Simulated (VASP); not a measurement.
# MgSn7O15 (a cell with a defect) in VASP: notebook

The runs below take MgSn7O15 (a cell with a defect) through single point, with PBE.

Everything below comes from runs of VASP 6.6.1. Logs are shortened: lines on timing, memory, paths and dates and some standing lists are left out, and cuts for length are marked.

## Step 1: The cell of the first run

The cell holds a defect, 23 atoms: a = 6.827 Å, b = 6.827 Å, c = 6.476 Å, α = 90.00°, β = 90.00°, γ = 90.00°.

## Step 2: Single point, PBE

The input, INCAR:

```
SYSTEM = MgSn7O15
PREC     = Accurate       ! precision mode
ENCUT    = 520            ! plane-wave cutoff, eV
EDIFF    = 1E-6           ! SCF threshold, eV
ISMEAR   = -1             ! smearing method
SIGMA    = 0.01           ! smearing width, eV
LREAL    = .False.        ! projectors in reciprocal space
LASPH    = .True.         ! aspherical terms in the spheres
NELM     = 120            ! most SCF steps
ALGO     = Normal         ! electronic algorithm
ISIF     = 2              ! what is computed and relaxed
LWAVE    = .False.        ! write WAVECAR
LCHARG   = .False.        ! write CHGCAR
GGA      = PE             ! functional
NBANDS   = 112            ! bands
GGA_COMPAT= .False.
```

The input, KPOINTS:

```
Automatic mesh
0
Gamma
  1 1 1
  0.25 0.25 0.25
```

The input, POSCAR:

```
MgSn7O15
1.0
    4.8274600300      4.8274600300      0.0000000000
   -4.8274600300      4.8274600300      0.0000000000
    0.0000000000      0.0000000000      6.4759066800
Sn O Mg
7 15 1
Direct
    0.0207669641      0.5004476022      0.2356325984
    0.5010013474      0.0010092533      0.2505076827
   -0.0036654150      0.0009702407      0.0008071357
    0.5160908706      0.5010244608      0.0007246040
    0.0200569428      0.5008726561      0.7669410195
    0.5016439454      0.0008272820      0.7504258800
   -0.0001571937      0.0011173163      0.5005898342
   -0.0025847989      0.8024404307      0.2526975992
    0.5092740102      0.3078422448      0.2522136835
   -0.0088381157      0.1990084977      0.2531030911
    0.5038783613      0.6940405991      0.2525323545
    0.2985627509      0.0049830188     -0.0002658480
    0.8224973660      0.5045041436      0.0014554985
    0.2091866580      0.4960784920      0.0010239128
    0.6969976575     -0.0033389413      0.0007852477
   -0.0037251221      0.8023304037      0.7483349665
    0.5128837485      0.3084805153      0.7478245189
   -0.0094459777      0.1995105378      0.7485182230
    0.5042985546      0.6935048837      0.7485184218
    0.3021839124      0.0053088758      0.5008818159
    0.1610820492      0.4990599607      0.5016527455
    0.6978742531     -0.0038856909      0.5005157489
    0.4650607119      0.5005121593      0.5002153538
```

Potentials or basis: VASP PAW PBE potentials, release 64 (Sn_d, O, Mg).

Run with:

```
> cat potpaw_PBE.64/Sn_d/POTCAR potpaw_PBE.64/O/POTCAR potpaw_PBE.64/Mg/POTCAR > POTCAR
> mpirun -np 1 vasp_std > vasp.out
```

OUTCAR:

```text
SYSTEM = MgSn7O15
   PREC = Accurate
   ENCUT = 520
   EDIFF = 1E-6
   ISMEAR = -1
   LREAL = .False.
   LASPH = .True.
   NELM = 120
   ISIF = 2
   GGA = PE

 ion  position               nearest neighbor table
   1  0.021  0.500  0.236-  21 1.97  14 1.99  13 2.03   8 2.07  10 2.07   5 3.04   5 3.44  23 3.48
                             4 3.71   3 3.74   3 3.74
   2  0.501  0.001  0.251-   9 2.10  11 2.10  15 2.10  22 2.10  20 2.11  12 2.13   6 3.24   6 3.24
                             3 3.75
   3  0.996  0.001  0.001-  15 2.04  12 2.06   8 2.12  10 2.12  18 2.12  16 2.12   7 3.24   7 3.24
                             5 3.74   1 3.74   5 3.74   1 3.74   6 3.75   2 3.75
   4  0.516  0.501  0.001-  13 2.09  14 2.10   9 2.10  19 2.10  11 2.10  17 2.10  23 3.25  23 3.26
                             1 3.71   5 3.71
   5  0.020  0.501  0.767-  21 1.97  14 1.99  13 2.03  16 2.07  18 2.07   1 3.04   1 3.44  23 3.49
                             4 3.71   3 3.74   3 3.74
   6  0.502  0.001  0.750-  19 2.10  15 2.10  22 2.10  17 2.10  20 2.11  12 2.13   2 3.24   2 3.24
                             3 3.75
   7  1.000  0.001  0.501-  22 2.06  20 2.06  10 2.10  18 2.10  16 2.10   8 2.10   3 3.24   3 3.24

   8  0.997  0.802  0.253-   1 2.07   7 2.10   3 2.12
   9  0.509  0.308  0.252-   2 2.10   4 2.10  23 2.10
  10  0.991  0.199  0.253-   1 2.07   7 2.10   3 2.12
  11  0.504  0.694  0.253-  23 2.09   2 2.10   4 2.10
  12  0.299  0.005  1.000-   3 2.06   6 2.13   2 2.13
  13  0.822  0.505  0.001-   5 2.03   1 2.03   4 2.09
  14  0.209  0.496  0.001-   1 1.99   5 1.99   4 2.10
  15  0.697  0.997  0.001-   3 2.04   2 2.10   6 2.10
  16  0.996  0.802  0.748-   5 2.07   7 2.10   3 2.12
  17  0.513  0.308  0.748-  23 2.10   4 2.10   6 2.10
  18  0.991  0.200  0.749-   5 2.07   7 2.10   3 2.12
  19  0.504  0.694  0.749-  23 2.10   4 2.10   6 2.10
  20  0.302  0.005  0.501-   7 2.06   6 2.11   2 2.11
  21  0.161  0.499  0.502-   5 1.97   1 1.97  23 2.08
  22  0.698  0.996  0.501-   7 2.06   6 2.10   2 2.10
  23  0.465  0.501  0.500-  21 2.08  11 2.09  19 2.10  17 2.10   9 2.10   4 3.25   4 3.26   1 3.48
                             5 3.49

  LATTYP: Found a simple tetragonal cell.
 ALAT       =     6.8270594462
 C/A-ratio  =     0.9485645659

  Lattice vectors:

 A1 = (   4.8274600300,   4.8274600300,   0.0000000000)
 A2 = (  -4.8274600300,   4.8274600300,   0.0000000000)
 A3 = (   0.0000000000,   0.0000000000,   6.4759066800)

Analysis of symmetry for initial positions (statically):
=====================================================================
 Subroutine PRICEL returns:
 Original cell was already a primitive cell.

 Routine SETGRP: Setting up the symmetry group for a
 simple tetragonal supercell.

 Subroutine GETGRP returns: Found  1 space group operations
 (whereof  1 operations were pure point group operations)
 out of a pool of 16 trial point group operations.

The static configuration has the point symmetry C_1 .

Analysis of symmetry for dynamics (positions and initial velocities):
=====================================================================
 Subroutine PRICEL returns:
 Original cell was already a primitive cell.

 Routine SETGRP: Setting up the symmetry group for a
 simple tetragonal supercell.

 Subroutine GETGRP returns: Found  1 space group operations
 (whereof  1 operations were pure point group operations)
 out of a pool of 16 trial point group operations.

The dynamic configuration has the point symmetry C_1 .

 Subroutine INISYM returns: Found  1 space group operations
 (whereof  1 operations are pure point group operations),
 and found     1 'primitive' translations

----------------------------------------------------------------------------------------

                                     Primitive cell

  volume of cell :     301.8339

  direct lattice vectors                    reciprocal lattice vectors
     4.827460030  4.827460030  0.000000000     0.103574136  0.103574136  0.000000000
    -4.827460030  4.827460030  0.000000000    -0.103574136  0.103574136  0.000000000
     0.000000000  0.000000000  6.475906680     0.000000000  0.000000000  0.154418532

  length of vectors
     6.827059446  6.827059446  6.475906680     0.146475947  0.146475947  0.154418532

  position of ions in fractional coordinates (direct lattice)
     0.020766964  0.500447602  0.235632598
     0.501001347  0.001009253  0.250507683
     0.996334585  0.000970241  0.000807136
     0.516090871  0.501024461  0.000724604
     0.020056943  0.500872656  0.766941020
     0.501643945  0.000827282  0.750425880
[... 15 lines left out ...]
     0.697874253  0.996114309  0.500515749
     0.465060712  0.500512159  0.500215354

  ion indices of the primitive-cell ions
   primitive index   ion index
                 1           1
                 2           2
                 3           3
                 4           4
                 5           5
                 6           6
[... 64 lines left out ...]
   PSTRESS=    0.0 pullay stress
   NELECT =     190.0000    total number of electrons
   NUPDOWN=      -1.0000    fix difference up-down
   EMIN   =  10.00;   EMAX   =-10.00  energy-range for DOS
   EFERMI =   0.00;   METHOD = LEGACY
   ISMEAR =    -1;   SIGMA  =   0.01  broadening in eV -4-tet -1-fermi 0-gaus
   EFERMI_NEDOS =   21; number of points for ismear=-14 and -15
   IALGO  =     38    algorithm
   IMIX   =      4    mixing-type and parameters
     AMIX     =   0.40;   BMIX     =  1.00
     AMIX_MAG =   1.60;   BMIX_MAG =  1.00
  volume/ion in A,a.u.               =      13.12        88.56
  Fermi-wavevector in a.u.,A,eV,Ry     =   1.403040  2.651361 26.783357  1.968521
  Thomas-Fermi vector in A             =   2.525742
   LORBIT       =      0    0 simple, 1 ext, 2 COOP (PROOUT), +10 PAW based schemes
   GGA     = PE    functional components
   LHFCALC =     F    Hartree Fock is set to
   AEXX    =    0.0000 exact exchange contribution
   IVDW    =     0    specifies the selected vdW correction
   LEPSILON=     F    determine dielectric tensor
   LRPA    =     F    only Hartree local field effects (RPA)
 non-spin polarized calculation
  energy-cutoff  :      520.00
  volume of cell :      301.83
 maximum number of plane-waves:      8114
 NGX is ok and might be reduce to    50
   NGX = 25   NGY = 25   NGZ = 25

 number of electron     190.0000014 magnetization

 Free energy of the ion-electron system (eV)
  ---------------------------------------------------
  ext. energy  EPLUGINS =         0.00000000
  ---------------------------------------------------
  free energy    TOTEN  =      -140.07864619 eV

  energy without entropy =     -140.07864619  energy(sigma->0) =     -140.07864619

 E-fermi :   5.1157     XC(G=0): -10.5760

 val. band max:        4.8295744761   @ k =   0.2500  -0.2500   0.2500
 cond. band min:       6.6348996054   @ k =  -0.2500   0.2500   0.2500
 fundamental gap:      1.8053251294
 Fermi energy:         5.1156775009

 k-point     1 :       0.2500    0.2500    0.2500
  band No.  band energies     occupation
      1     -17.0373      2.00000
      2     -16.8469      2.00000
      3     -16.5521      2.00000
      4     -16.4199      2.00000
      5     -16.2632      2.00000
      6     -16.1434      2.00000
[... 99 lines left out ...]
    106      12.2055      0.00000
    107      12.6783      0.00000

 k-point     2 :      -0.2500    0.2500    0.2500
  band No.  band energies     occupation
      1     -17.0372      2.00000
      2     -16.8471      2.00000
      3     -16.5519      2.00000
      4     -16.4201      2.00000
      5     -16.2633      2.00000
      6     -16.1435      2.00000
[... 99 lines left out ...]
    106      12.2221      0.00000
    107      12.6834      0.00000

 k-point     3 :      -0.2500   -0.2500    0.2500
  band No.  band energies     occupation
      1     -17.0372      2.00000
      2     -16.8468      2.00000
      3     -16.5527      2.00000
      4     -16.4202      2.00000
      5     -16.2630      2.00000
      6     -16.1437      2.00000
[... 99 lines left out ...]
    106      12.2066      0.00000
    107      12.6749      0.00000

 k-point     4 :       0.2500   -0.2500    0.2500
  band No.  band energies     occupation
      1     -17.0373      2.00000
      2     -16.8466      2.00000
      3     -16.5530      2.00000
      4     -16.4200      2.00000
      5     -16.2630      2.00000
      6     -16.1436      2.00000
[... 99 lines left out ...]
    106      12.2216      0.00000
    107      12.6790      0.00000
 [bands above 107 left out]

------------------------ aborting loop because EDIFF is reached ----------------------------------------

  FORCE on cell =-STRESS in cart. coord.  units (eV):
  Direction    XX          YY          ZZ          XY          YZ          ZX
  --------------------------------------------------------------------------------------
  -------------------------------------------------------------------------------------
  Total       -2.8202129     -2.5060753      7.2750561      8.3340592     -0.0471660     -0.0071224
  in kB      -14.9700942    -13.3026066     38.6170399     44.2383799     -0.2503641     -0.0378067
  external PRESSURE =       3.4481131 kB  Pullay stress =       0.0000000 kB

 VOLUME and BASIS-vectors are now :
 -----------------------------------------------------------------------------
  energy-cutoff  :      520.00
  volume of cell :      301.83
      direct lattice vectors                 reciprocal lattice vectors
     4.827460030  4.827460030  0.000000000     0.103574136  0.103574136  0.000000000
    -4.827460030  4.827460030  0.000000000    -0.103574136  0.103574136  0.000000000
     0.000000000  0.000000000  6.475906680     0.000000000  0.000000000  0.154418532

 POSITION                                       TOTAL-FORCE (eV/Angst)
 -----------------------------------------------------------------------------------
     -2.31564      2.51614      1.52593         0.002691      0.020251      0.015050
      2.41369      2.42344      1.62226         0.009130     -0.004263     -0.000631
      4.80508      4.81445      0.00523         0.014082      0.001818     -0.048981
      0.07273      4.91008      0.00469        -0.009646     -0.005157     -0.054797
     -2.32112      2.51477      4.96664         0.010397     -0.018878     -0.016184
      2.41767      2.42566      4.85969        -0.007287      0.024649      0.001180
[... 15 lines left out ...]
     -1.43974      8.17766      3.24129        -0.027838      0.024517     -0.028689
     -0.17114      4.66126      3.23935         0.009111      0.005971      0.027756
 -----------------------------------------------------------------------------------
    total drift:                                0.000544     -0.002405      0.001145

  FREE ENERGIE OF THE ION-ELECTRON SYSTEM (eV)
  ---------------------------------------------------
  free  energy   TOTEN  =      -140.0786461905 eV

  energy  without entropy=     -140.0786461905  energy(sigma->0) =     -140.07864619
```

It took 3.8 min on 1 thread of Intel Xeon 8259CL, shared host; peak memory 0.4 GiB.

What came out:

```
Free energy            : -140.0786 eV
Pressure               : 0.3 GPa
Largest force          : 0.101 eV/Å
Band gap on the k mesh : 1.81 eV
```

Forces in eV/Å, atoms in the order of the input:
```
Sn   0.003  0.020  0.015
Sn   0.009 -0.004 -0.001
Sn   0.014  0.002 -0.049
Sn  -0.010 -0.005 -0.055
Sn   0.010 -0.019 -0.016
Sn  -0.007  0.025  0.001
Sn   0.015 -0.009  0.041
O   -0.010 -0.023  0.034
O   -0.023  0.047  0.087
O   -0.030  0.027 -0.004
O    0.046 -0.040  0.048
O    0.013 -0.033  0.034
O   -0.028 -0.049  0.028
O    0.021  0.041 -0.018
O   -0.027  0.019  0.007
O   -0.029  0.002 -0.002
O   -0.028 -0.031 -0.037
O    0.015 -0.003 -0.003
O    0.007 -0.001 -0.039
O    0.018 -0.027 -0.012
O    0.039  0.033 -0.058
O   -0.028  0.025 -0.029
Mg   0.009  0.006  0.028
```

Stress tensor (GPa, compression positive):
```
-1.50  4.42  0.00
 4.42 -1.33 -0.03
 0.00 -0.03  3.86
```

Levels at points of the mesh, in eV from the valence-band top:
```
           k point  band 91  band 92  band 93  band 94  band 95  band 96  band 97  band 98  band 99  band 100
(0.25, 0.25, 0.25)    -0.58    -0.48    -0.41    -0.16    -0.01     1.81     3.37     3.66     4.44      4.67
```

Caveat: spin-orbit coupling is left out, which moves the levels of the heavy elements.

## Step 3: Single point, PBE

The input, INCAR:

```
PREC     = Accurate       # precision mode
ENCUT    = 520            # plane-wave cutoff, eV
EDIFF    = 1E-6           # SCF threshold, eV
ISMEAR   = -1             # smearing method
SIGMA    = 0.01           # smearing width, eV
LREAL    = F              # projectors in reciprocal space
LASPH    = T              # aspherical terms in the spheres
NELM     = 120            # most SCF steps
ALGO     = Normal         # electronic algorithm
ISIF     = 2              # what is computed and relaxed
LWAVE    = F              # write WAVECAR
LCHARG   = T              # write CHGCAR
GGA      = PE             # functional
LELF     = T              # ELF
LVHAR    = T            
NBANDS   = 112            # bands
GGA_COMPAT= F
```

KPOINTS is that of step 2.

The input, POSCAR:

```
MgSn7O15
1.0
    4.8274600300      4.8274600300      0.0000000000
   -4.8274600300      4.8274600300      0.0000000000
    0.0000000000      0.0000000000      6.4759066800
Sn O Mg
7 15 1
Direct
   -0.0186766557      0.4999849451      0.2338655905
    0.5003270812      0.0001122620      0.2504743573
    0.0056031729     -0.0000088465      0.0001337063
    0.4856475273      0.4998260176      0.0002531024
   -0.0188246620      0.5004615127      0.7652150341
    0.5009003107     -0.0000671819      0.7504200196
    0.0020574902     -0.0002527871      0.5002809679
    0.0115351504      0.8013665831      0.2524016652
    0.4976413522      0.3074686227      0.2524388595
    0.0059480699      0.1986541430      0.2526766831
    0.4895092488      0.6924453588      0.2530351191
    0.3050190726      0.0040364211      0.0001648323
    0.7926126982      0.5045071710     -0.0003499153
    0.1792634436      0.4966334337     -0.0004732247
    0.7035202379     -0.0039296369      0.0011368000
    0.0109556975      0.8019461099      0.7478217009
    0.4976416586      0.3069875123      0.7483541662
    0.0049647717      0.1985044195      0.7480139915
    0.4927657967      0.6930662724      0.7488075717
    0.3041807579      0.0044883552      0.5003317262
   -0.1592228865      0.5021651889      0.4993547418
    0.6997513399     -0.0041671645      0.5000959222
    0.5362577527      0.5005027953      0.5007499317
```

Potentials or basis: VASP PAW PBE potentials, release 64 (Sn_d, O, Mg).

Run with:

```
> cat potpaw_PBE.64/Sn_d/POTCAR potpaw_PBE.64/O/POTCAR potpaw_PBE.64/Mg/POTCAR > POTCAR
> mpirun -np 1 vasp_std > vasp.out
```

Run time: 3.9 min. Hardware: 1 thread of Intel Xeon 8259CL, shared host; peak memory 0.39 GiB.

The run converged. Its results:

```
Free energy            : -140.0791 eV
Pressure               : 0.4 GPa
Largest force          : 0.100 eV/Å
Band gap on the k mesh : 1.81 eV
```

Forces in eV/Å, atoms in the order of the input:
```
Sn  -0.003  0.038  0.026
Sn   0.011 -0.025  0.002
Sn  -0.001  0.010  0.041
Sn   0.005  0.013  0.048
Sn   0.002 -0.012 -0.018
Sn  -0.009  0.002 -0.004
Sn  -0.003  0.016 -0.036
O   -0.021 -0.001 -0.002
O   -0.003 -0.005  0.039
O    0.028 -0.009 -0.004
O    0.023  0.029  0.037
O    0.020 -0.018 -0.005
O   -0.030 -0.049  0.015
O    0.028  0.046 -0.019
O   -0.024  0.028 -0.033
O    0.026 -0.031  0.006
O   -0.036  0.031 -0.047
O    0.006  0.018 -0.023
O    0.017 -0.045 -0.087
O    0.019 -0.029  0.029
O   -0.048 -0.051  0.052
O   -0.015  0.029  0.010
Mg   0.010  0.014 -0.025
```

Stress tensor (GPa, compression positive):
```
-1.50  4.43  0.00
 4.43 -1.33 -0.02
 0.00 -0.02  3.88
```

Levels at points of the mesh, in eV from the valence-band top:
| k point | band 93 | band 94 | band 95 | band 96 | band 97 | band 98 |
| --- | --- | --- | --- | --- | --- | --- |
| (0.25, 0.25, 0.25) | -0.41 | -0.16 | -0.01 | 1.82 | 3.37 | 3.67 |

Caveat: spin-orbit coupling is left out, which moves the levels of the heavy elements.

## Step 4: Single point, PBE

The input, INCAR:

```
PREC = Accurate ; ENCUT = 520
EDIFF = 1E-6 ; ISMEAR = -1
SIGMA = 0.01 ; LREAL = False
LASPH = True ; NELM = 120
ALGO = Normal ; ISIF = 2
LWAVE = False ; LCHARG = False
GGA = PE ; NBANDS = 112
GGA_COMPAT = False
```

KPOINTS is that of step 3.

The input, POSCAR:

```
MgSn7O15
1.0
    4.8274600300      4.8274600300      0.0000000000
   -4.8274600300      4.8274600300      0.0000000000
    0.0000000000      0.0000000000      6.4759066800
Sn O Mg
7 15 1
Direct
    0.0207669249      0.5004475407      0.2356326419
    0.5010013516      0.0010092264      0.2505076247
   -0.0036653851      0.0009701789      0.0008071457
    0.5160908603      0.5010245522      0.0007245318
    0.0200569242      0.5008727126      0.7669409467
    0.5016439256      0.0008273502      0.7504258848
   -0.0001572255      0.0011173578      0.5005898263
   -0.0025847961      0.8024404088      0.2526975883
    0.5092740250      0.3078422174      0.2522136406
   -0.0088380846      0.1990084836      0.2531030913
    0.5038783304      0.6940406506      0.2525323605
    0.2985626999      0.0049830552     -0.0002659087
    0.8224974366      0.5045041253      0.0014555491
    0.2091866103      0.4960784730      0.0010239493
    0.6969976922     -0.0033389194      0.0007852182
   -0.0037251474      0.8023304131      0.7483349034
    0.5128836872      0.3084805448      0.7478245502
   -0.0094459612      0.1995105074      0.7485181982
    0.5042985307      0.6935048616      0.7485183526
    0.3021838588      0.0053088995      0.5008818317
    0.1610820173      0.4990599580      0.5016526890
    0.6978742401     -0.0038856873      0.5005157054
    0.4650607123      0.5005120674      0.5002153613
```

Run with:

```
> cat potpaw_PBE.64/Sn_d/POTCAR potpaw_PBE.64/O/POTCAR potpaw_PBE.64/Mg/POTCAR > POTCAR
> mpirun -np 1 vasp_std > vasp.out
```

Wall time 4 min (1 thread of Intel Xeon 8259CL, shared host); peak memory 0.4 GiB.

The run converged. Its results:

* Free energy: -140.0786 eV
* Pressure: 0.3 GPa
* Largest force: 0.101 eV/Å
* Band gap on the k mesh: 1.81 eV

Forces in eV/Å, atoms in the order of the input:
```
Sn   0.003  0.020  0.015
Sn   0.009 -0.004 -0.001
Sn   0.014  0.002 -0.049
Sn  -0.010 -0.005 -0.055
Sn   0.010 -0.019 -0.016
Sn  -0.007  0.025  0.001
Sn   0.015 -0.009  0.041
O   -0.010 -0.023  0.034
O   -0.023  0.047  0.087
O   -0.030  0.027 -0.004
O    0.046 -0.040  0.048
O    0.013 -0.033  0.034
O   -0.028 -0.049  0.028
O    0.021  0.041 -0.018
O   -0.027  0.019  0.007
O   -0.029  0.002 -0.002
O   -0.028 -0.031 -0.037
O    0.015 -0.003 -0.003
O    0.007 -0.001 -0.039
O    0.018 -0.027 -0.012
O    0.039  0.033 -0.058
O   -0.028  0.025 -0.029
Mg   0.009  0.006  0.028
```

Stress tensor (GPa, compression positive):
```
-1.50  4.42  0.00
 4.42 -1.33 -0.03
 0.00 -0.03  3.86
```

Levels at points of the mesh, in eV from the valence-band top:
```csv
k point,band 91,band 92,band 93,band 94,band 95,band 96,band 97,band 98,band 99,band 100
"(0.25, 0.25, 0.25)",-0.58,-0.48,-0.41,-0.16,-0.01,1.81,3.37,3.66,4.44,4.67
```

Caveat: spin-orbit coupling is left out, which moves the levels of the heavy elements.
